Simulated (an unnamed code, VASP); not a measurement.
# AlN: VASP beside the unnamed code

File INCAR:

```
ALGO = Normal
EDIFF = 1E-7
ENCUT = 520
GGA = CA
ISIF = 2
ISMEAR = 0
LASPH = T
LCHARG = F
LREAL = F
LWAVE = F
NBANDS = 26
NELM = 60
PREC = Accurate
SIGMA = 0.05
```

Contents of KPOINTS:

```
k-points
0
Gamma
  8 8 3
```

File POSCAR:

```
AlN
1.0
   -3.0886152975      0.0000000000      0.0000000000
   -1.5443076488     -2.6748193102      0.0000000000
   -0.3860769122     -0.6687048275      9.5871685333
Al N
4 4
Direct
    0.3333333333      0.1001297600      0.9328142931
    0.3333333333      0.2290412382      0.4171683806
    0.6666666667      0.6268303106      0.1593454244
    0.6666666667      0.4979188324      0.6749913369
    0.3333333333      0.3087139504      0.0984775319
    0.3333333333      0.1798024722      0.6141234444
    0.6666666667      0.5775915446      0.3563004881
    0.6666666667      0.4486800665      0.8719464006
```

Input for the unnamed code:

```yaml
crystal:
  lattice:
    - [-3.0886152975, 0.0, 0.0]
    - [-1.5443076488, -2.6748193102, 0.0]
    - [-0.3860769122, -0.6687048275, 9.5871685333]
  atoms:
    - { symbol: Al, position: [0.3333333333, 0.10012976, 0.9328142931] }
    - { symbol: Al, position: [0.3333333333, 0.2290412382, 0.4171683806] }
    - { symbol: Al, position: [0.6666666667, 0.6268303106, 0.1593454244] }
    - { symbol: Al, position: [0.6666666667, 0.4979188324, 0.6749913369] }
    - { symbol: "N", position: [0.3333333333, 0.3087139504, 0.0984775319] }
    - { symbol: "N", position: [0.3333333333, 0.1798024722, 0.6141234444] }
    - { symbol: "N", position: [0.6666666667, 0.5775915446, 0.3563004881] }
    - { symbol: "N", position: [0.6666666667, 0.4486800665, 0.8719464006] }
basis:
  ecutwfc: 520.0
kpoints:
  mp_grid: { grid: [8, 8, 3] }
hamiltonian:
  xc: lda
  pseudopotentials: { kind: paw, paw: { folder: soft_1 } }
scf:
  occupations: { method: gaussian, width: 0.05 }
output:
  forces: true
  stress: true
  eigenvalues: true
```

Alike in both runs: task single point; functional LDA; k mesh 8 × 8 × 3; occupations gaussian, width 0.05 eV; no spin polarisation.

|  | VASP | unnamed code |
| --- | --- | --- |
| version | VASP 6.6.1 | unnamed code |
| potentials or method | VASP PAW LDA potentials, release 64 (Al, N) | scalar-relativistic, plane waves, PAW |
| plane-wave cutoff (eV) | 520 | 520 |
| valence electrons in the cell | 32 | 32 |

The unnamed code gave:

- gap on the k mesh at the Fermi level (eV): 3.49
- least direct gap on the mesh (eV): 3.49
- pressure (GPa): 6.7
- traceless stress, the component that is largest in VASP (GPa): 13.34
- rms of the force components (eV/Å): 1.200

Q: Estimate VASP's values.

A: gap on the k mesh at the Fermi level (eV): 3.50; least direct gap on the mesh (eV): 3.50; pressure (GPa): 7.4; traceless stress, the component that is largest in VASP (GPa): 13.42; rms of the force components (eV/Å): 1.207.

The unnamed code warns that its potentials were made for another functional, while VASP's fit it. LDA's correlation is that of Perdew and Zunger in VASP and of Perdew and Wang (1992) in the unnamed code. Atom by atom the forces differ by 0.013 eV/Å (rms over components).

Cost of the runs:

|  | VASP | unnamed code |
| --- | --- | --- |
| wall time | not given | 19 s |
| run on | 1 core | 2 threads |
| processor | Intel Xeon Platinum 8488C (Sapphire Rapids) | Arm Neoverse N1 |
| launch command | `mpirun -np 1 vasp_std > vasp.out` | `dft run input.yaml --threads 2 --pin off --max-ram 4096MiB --backend cpu --events-out ev --progress --plain --runs-dir out` |

Each run was timed once on a host shared with other jobs, which can slow it. A time includes anything else that the run computed. The unnamed code was a development build. These times show the scale of the cost.
